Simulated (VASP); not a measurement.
# TiO2 in VASP: single point with PBEsol

Aim: the single point of TiO2 with PBEsol.

Everything below comes from runs of VASP 6.6.1. Logs are shortened: lines on timing, memory, paths and dates and some standing lists are left out, and cuts for length are marked.

### 1 The cell of the first run

The cell holds a slab with vacuum, 18 atoms: a = 4.591 Å, b = 2.939 Å, c = 23.403 Å, α = 90.00°, β = 90.00°, γ = 90.00°.

### 2 Single point, PBEsol

INCAR reads:

```
SYSTEM = TiO2
ALGO = Normal
DIPOL = 0.5 0.5 0.500
EDIFF = 1E-6
ENCUT = 520
GGA = PS
GGA_COMPAT = .False.
IDIPOL = 3
ISIF = 2
ISMEAR = 0
LASPH = .True.
LCHARG = .False.
LDIPOL = .True.
LREAL = .False.
LWAVE = .False.
NBANDS = 87
NELM = 120
NELMDL = -8
PREC = Accurate
SIGMA = 0.05
```

KPOINTS reads:

```
k-points
0
Gamma
  6 8 1
  0 0 0
```

POSCAR reads:

```
TiO2
1.0
    4.5912585720      0.0000000000      0.0000000000
    0.0000000000      2.9392926010      0.0000000000
    0.0000000000      0.0000000000     23.4034714090
O Ti
12 6
Direct
    0.1416089616      0.5000000000      0.2136435195
    0.2964848814      0.0000000000      0.3144446143
    0.7757607073      0.5000000000      0.2893266496
    0.6999567520      0.0000000000      0.3896948486
    0.1975306535      0.5000000000      0.4126824248
    0.3043427923      0.0000000000      0.5111571899
    0.8043426895      0.5000000000      0.4888428490
    0.6975310457      0.0000000000      0.5873175942
    0.1999568020      0.5000000000      0.6103052093
    0.2757605388      0.0000000000      0.7106734223
    0.7964846034      0.5000000000      0.6855553685
    0.6416091780      0.0000000000      0.7863564805
    0.0352391678      0.0000000000      0.2556131463
    0.5261557339      0.5000000000      0.3512009306
    0.0229201753      0.0000000000      0.4514931446
    0.5229204170      0.5000000000      0.5485068534
    0.0261557215      0.0000000000      0.6487990722
    0.5352391790      0.5000000000      0.7443868619
```

Potentials or basis: VASP PAW PBE potentials, release 64 (O, Ti_sv).

Command:

```
cat potpaw_PBE.64/O/POTCAR potpaw_PBE.64/Ti_sv/POTCAR > POTCAR
mpirun -np 1 vasp_std > vasp.out
```

OUTCAR:

```text
SYSTEM = TiO2
   EDIFF = 1E-6
   ENCUT = 520
   GGA = PS
   ISIF = 2
   ISMEAR = 0
   LASPH = .True.
   LREAL = .False.
   NELM = 120
   NELMDL = -8
   PREC = Accurate

 ion  position               nearest neighbor table
   1  0.142  0.500  0.214-  13 1.83  13 1.83
   2  0.296  0.000  0.314-  13 1.83  14 2.00  14 2.00
   3  0.776  0.500  0.289-  14 1.85  13 2.05  13 2.05
   4  0.700  0.000  0.390-  14 1.90  14 1.90  15 2.07
   5  0.198  0.500  0.413-  15 1.90  15 1.90  14 2.08
   6  0.304  0.000  0.511-  15 1.90  16 1.98  16 1.98
   7  0.804  0.500  0.489-  16 1.90  15 1.98  15 1.98
   8  0.698  0.000  0.587-  16 1.90  16 1.90  17 2.08
   9  0.200  0.500  0.610-  17 1.90  17 1.90  16 2.07
  10  0.276  0.000  0.711-  17 1.85  18 2.05  18 2.05
  11  0.796  0.500  0.686-  18 1.83  17 2.00  17 2.00
  12  0.642  0.000  0.786-  18 1.83  18 1.83
  13  0.035  0.000  0.256-   2 1.83   1 1.83   1 1.83   3 2.05   3 2.05
  14  0.526  0.500  0.351-   3 1.85   4 1.90   4 1.90   2 2.00   2 2.00   5 2.08
  15  0.023  0.000  0.451-   6 1.90   5 1.90   5 1.90   7 1.98   7 1.98   4 2.07
  16  0.523  0.500  0.549-   7 1.90   8 1.90   8 1.90   6 1.98   6 1.98   9 2.07
  17  0.026  0.000  0.649-  10 1.85   9 1.90   9 1.90  11 2.00  11 2.00   8 2.08
  18  0.535  0.500  0.744-  11 1.83  12 1.83  12 1.83  10 2.05  10 2.05

  LATTYP: Found a simple orthorhombic cell.
 ALAT       =     2.9392926010
 B/A-ratio  =     1.5620284181
 C/A-ratio  =     7.9622802442

  Lattice vectors:

 A1 = (   0.0000000000,  -2.9392926010,   0.0000000000)
 A2 = (   4.5912585720,   0.0000000000,   0.0000000000)
 A3 = (   0.0000000000,   0.0000000000,  23.4034714090)

Analysis of symmetry for initial positions (statically):
=====================================================================
 Subroutine PRICEL returns:
 Original cell was already a primitive cell.

 Routine SETGRP: Setting up the symmetry group for a
 simple orthorhombic supercell.

 Subroutine GETGRP returns: Found  4 space group operations
 (whereof  2 operations were pure point group operations)
 out of a pool of  8 trial point group operations.

The static configuration has the point symmetry C_1h.
 The point group associated with its full space group is C_2v.

Analysis of symmetry for dynamics (positions and initial velocities):
=====================================================================
 Subroutine PRICEL returns:
 Original cell was already a primitive cell.

 Routine SETGRP: Setting up the symmetry group for a
 simple orthorhombic supercell.

 Subroutine GETGRP returns: Found  4 space group operations
 (whereof  2 operations were pure point group operations)
 out of a pool of  8 trial point group operations.

The dynamic configuration has the point symmetry C_1h.
 The point group associated with its full space group is C_2v.

 Subroutine INISYM returns: Found  4 space group operations
 (whereof  2 operations are pure point group operations),
 and found     1 'primitive' translations

----------------------------------------------------------------------------------------

                                     Primitive cell

  volume of cell :     315.8311

  direct lattice vectors                    reciprocal lattice vectors
     4.591258572  0.000000000  0.000000000     0.217805202  0.000000000  0.000000000
     0.000000000  2.939292601  0.000000000     0.000000000  0.340217915  0.000000000
     0.000000000  0.000000000 23.403471409     0.000000000  0.000000000  0.042728704

  length of vectors
     4.591258572  2.939292601 23.403471409     0.217805202  0.340217915  0.042728704

  position of ions in fractional coordinates (direct lattice)
     0.141608962  0.500000000  0.213643520
     0.296484881  0.000000000  0.314444614
     0.775760707  0.500000000  0.289326650
     0.699956752  0.000000000  0.389694849
     0.197530654  0.500000000  0.412682425
     0.304342792  0.000000000  0.511157190
[... 10 lines left out ...]
     0.026155721  0.000000000  0.648799072
     0.535239179  0.500000000  0.744386862

  ion indices of the primitive-cell ions
   primitive index   ion index
                 1           1
                 2           2
                 3           3
                 4           4
                 5           5
                 6           6
[... 10 lines left out ...]
                17          17
                18          18

----------------------------------------------------------------------------------------

 KPOINTS: k-points

Automatic generation of k-mesh.
 Grid dimensions read from file:
 generate k-points for:    6    8    1

 Generating k-lattice:

  Cartesian coordinates                     Fractional coordinates (reciprocal lattice)
     0.036300867  0.000000000  0.000000000     0.166666667  0.000000000  0.000000000
     0.000000000  0.042527239  0.000000000     0.000000000  0.125000000  0.000000000
     0.000000000  0.000000000  0.042728704     0.000000000  0.000000000  1.000000000

  Length of vectors
     0.036300867  0.042527239  0.042728704

  Shift w.r.t. Gamma in fractional coordinates (k-lattice)
     0.000000000  0.000000000  0.000000000

 Subroutine IBZKPT returns following result:
 ===========================================

 Found     20 irreducible k-points:

 Following reciprocal coordinates:
            Coordinates               Weight
  0.000000  0.000000  0.000000      1.000000
  0.166667  0.000000  0.000000      2.000000
  0.333333  0.000000  0.000000      2.000000
  0.500000  0.000000  0.000000      1.000000
  0.000000  0.125000  0.000000      2.000000
  0.166667  0.125000  0.000000      4.000000
[... 12 lines left out ...]
  0.333333  0.500000  0.000000      2.000000
  0.500000  0.500000  0.000000      1.000000
   k-points           NKPTS =     20   k-points in BZ     NKDIM =     20   number of bands    NBANDS=     87
   number of dos      NEDOS =    301   number of ions     NIONS =     18
   total plane-waves  NPLWV = 155520
   dimension x,y,z NGX =    36 NGY =   24 NGZ =  180
   dimension x,y,z NGXF=    72 NGYF=   48 NGZF=  360
   ions per type =              12   6
   NGX,Y,Z   is equivalent  to a cutoff of  13.04, 13.57, 12.79 a.u.
   NGXF,Y,Z  is equivalent  to a cutoff of  26.07, 27.15, 25.57 a.u.
 SYSTEM =  TiO2
   PREC   = accura    normal or accurate (medium, high low for compatibility)
   ISTART =      0    job   : 0-new  1-cont  2-samecut
   ICHARG =      2    charge: 1-file 2-atom 10-const
   ISPIN  =      1    spin polarized calculation?
   LNONCOLLINEAR =      F non collinear calculations
   LSORBIT =      F    spin-orbit coupling
   LASPH  =      T    aspherical Exc in radial PAW
   ENCUT  =  520.0 eV  38.22 Ry    6.18 a.u.   8.54  5.47 43.51*2*pi/ulx,y,z
   NELM   =    120;   NELMIN=  2; NELMDL= -8     # of ELM steps
   EDIFF  = 0.1E-05   stopping-criterion for ELM
   LREAL  =      F    real-space projection
   EDIFFG = 0.1E-04   stopping-criterion for IOM
   NSW    =      0    number of steps for IOM
   IBRION =     -1    ionic relax: 0-MD 1-quasi-New 2-CG
   NFREE  =      0    steps in history (QN), initial steepest desc. (CG)
   ISIF   =      2    stress and relaxation
   ISYM   =      2    0-nonsym 1-usesym 2-fastsym
   POTIM  = 0.5000    time-step for ionic-motion
   TEBEG  =    0.0;   TEEND  =   0.0 temperature during run
   PSTRESS=    0.0 pullay stress
   NELECT =     144.0000    total number of electrons
   NUPDOWN=      -1.0000    fix difference up-down
   EMIN   =  10.00;   EMAX   =-10.00  energy-range for DOS
   EFERMI =   0.00;   METHOD = LEGACY
   ISMEAR =     0;   SIGMA  =   0.05  broadening in eV -4-tet -1-fermi 0-gaus
   EFERMI_NEDOS =   21; number of points for ismear=-14 and -15
   IALGO  =     38    algorithm
   IMIX   =      4    mixing-type and parameters
     AMIX     =   0.40;   BMIX     =  1.00
     AMIX_MAG =   1.60;   BMIX_MAG =  1.00
  volume/ion in A,a.u.               =      17.55       118.41
  Fermi-wavevector in a.u.,A,eV,Ry     =   1.260020  2.381092 21.601289  1.587650
  Thomas-Fermi vector in A             =   2.393550
   LORBIT       =      0    0 simple, 1 ext, 2 COOP (PROOUT), +10 PAW based schemes
   GGA     = PS    functional components
   LHFCALC =     F    Hartree Fock is set to
   AEXX    =    0.0000 exact exchange contribution
   IVDW    =     0    specifies the selected vdW correction
   LEPSILON=     F    determine dielectric tensor
   LRPA    =     F    only Hartree local field effects (RPA)
 non-spin polarized calculation
 Gauss-broadening in eV      SIGMA  =   0.05
  energy-cutoff  :      520.00
  volume of cell :      315.83
 maximum number of plane-waves:      8555
 NGX is ok and might be reduce to    36

 number of electron     143.9999980 magnetization

 dipolmoment           0.000000      0.000000     -0.000012 electrons x Angstroem

 Free energy of the ion-electron system (eV)
  ---------------------------------------------------
  ext. energy  EPLUGINS =         0.00000000
  ---------------------------------------------------
  free energy    TOTEN  =      -166.90962205 eV

  energy without entropy =     -166.90962205  energy(sigma->0) =     -166.90962205

 E-fermi :  -0.0360     XC(G=0):  -7.4916

 val. band max:       -0.3182429119   @ k =   0.0000   0.0000   0.0000
 cond. band min:       1.8550591098   @ k =   0.0000   0.0000   0.0000
 fundamental gap:      2.1733020217
 Fermi energy:        -0.0360039874

 k-point     1 :       0.0000    0.0000    0.0000
  band No.  band energies     occupation
      1     -56.7717      2.00000
      2     -56.7622      2.00000
      3     -56.7498      2.00000
      4     -56.7492      2.00000
      5     -56.3038      2.00000
      6     -56.3036      2.00000
[... 1729 lines left out ...]
     83       3.3385      0.00000
     84       3.3386      0.00000
 [bands above 84 left out]

------------------------ aborting loop because EDIFF is reached ----------------------------------------

 vacuum level on the upper side and lower side of the slab       (xc-potential included)        -0.160        -0.160

  FORCE on cell =-STRESS in cart. coord.  units (eV):
  Direction    XX          YY          ZZ          XY          YZ          ZX
  --------------------------------------------------------------------------------------
  -------------------------------------------------------------------------------------
  Total        3.5269165     -1.2078497      0.6560789      0.0000000      0.0000000      0.0000000
  in kB       17.8916713     -6.1272928      3.3282185      0.0000000      0.0000000      0.0000000
  external PRESSURE =       5.0308657 kB  Pullay stress =       0.0000000 kB

 VOLUME and BASIS-vectors are now :
 -----------------------------------------------------------------------------
  energy-cutoff  :      520.00
  volume of cell :      315.83
      direct lattice vectors                 reciprocal lattice vectors
     4.591258572  0.000000000  0.000000000     0.217805202  0.000000000  0.000000000
     0.000000000  2.939292601  0.000000000     0.000000000  0.340217915  0.000000000
     0.000000000  0.000000000 23.403471409     0.000000000  0.000000000  0.042728704

 POSITION                                       TOTAL-FORCE (eV/Angst)
 -----------------------------------------------------------------------------------
      0.65016      1.46965      5.00000         0.050167      0.000000     -0.089122
      1.36124      0.00000      7.35910         0.021134      0.000000      0.025503
      3.56172      1.46965      6.77125         0.017281      0.000000     -0.032989
      3.21368      0.00000      9.12021         0.024965      0.000000      0.026940
      0.90691      1.46965      9.65820         0.034164      0.000000     -0.033917
      1.39732      0.00000     11.96285         0.003655      0.000000      0.006522
[... 10 lines left out ...]
      0.12009      0.00000     15.18415        -0.054175      0.000000     -0.026282
      2.45742      1.46965     17.42124        -0.068055      0.000000     -0.012044
 -----------------------------------------------------------------------------------
    total drift:                               -0.001439      0.000000     -0.003465

  FREE ENERGIE OF THE ION-ELECTRON SYSTEM (eV)
  ---------------------------------------------------
  free  energy   TOTEN  =      -166.9096220507 eV

  energy  without entropy=     -166.9096220507  energy(sigma->0) =     -166.90962205

 vacuum level on the upper side and lower side of the slab         7.131         7.131
```

It took 38 min on 1 thread of Intel Xeon 8259CL, shared host; peak memory 0.61 GiB.

What came out:

```yaml
Free_energy: -166.9096 eV
Largest_force: 0.102 eV/Å
Band_gap_on_the_k_mesh: 2.17 eV
```

Forces in eV/Å, atoms in the order of the input:
```
O    0.050  0.000 -0.089
O    0.021  0.000  0.026
O    0.017  0.000 -0.033
O    0.025  0.000  0.027
O    0.034  0.000 -0.034
O    0.004  0.000  0.007
O    0.004  0.000 -0.007
O    0.034  0.000  0.034
O    0.025  0.000 -0.027
O    0.017  0.000  0.033
O    0.021  0.000 -0.026
O    0.050  0.000  0.089
Ti  -0.068  0.000  0.012
Ti  -0.054  0.000  0.026
Ti  -0.029  0.000  0.006
Ti  -0.029  0.000 -0.006
Ti  -0.054  0.000 -0.026
Ti  -0.068  0.000 -0.012
```

Levels at points of the mesh, in eV from the valence-band top:
```
           k point  band 68  band 69  band 70  band 71  band 72  band 73  band 74  band 75  band 76  band 77
(0.00, 0.00, 0.00)    -0.72    -0.64    -0.52    -0.25     0.00     2.17     2.38     2.54     2.63     2.74
(0.50, 0.00, 0.00)    -1.10    -0.95    -0.95    -0.82    -0.82     2.30     2.30     2.60     2.60     2.88
(0.00, 0.50, 0.00)    -1.30    -1.12    -1.12    -0.86    -0.86     2.29     2.29     2.82     2.82     3.14
(0.50, 0.50, 0.00)    -0.96    -0.82    -0.82    -0.76    -0.76     2.38     2.38     2.77     2.77     3.33
```

Caveat: the PAW data sets were made with another functional, which shifts forces and pressure a little.
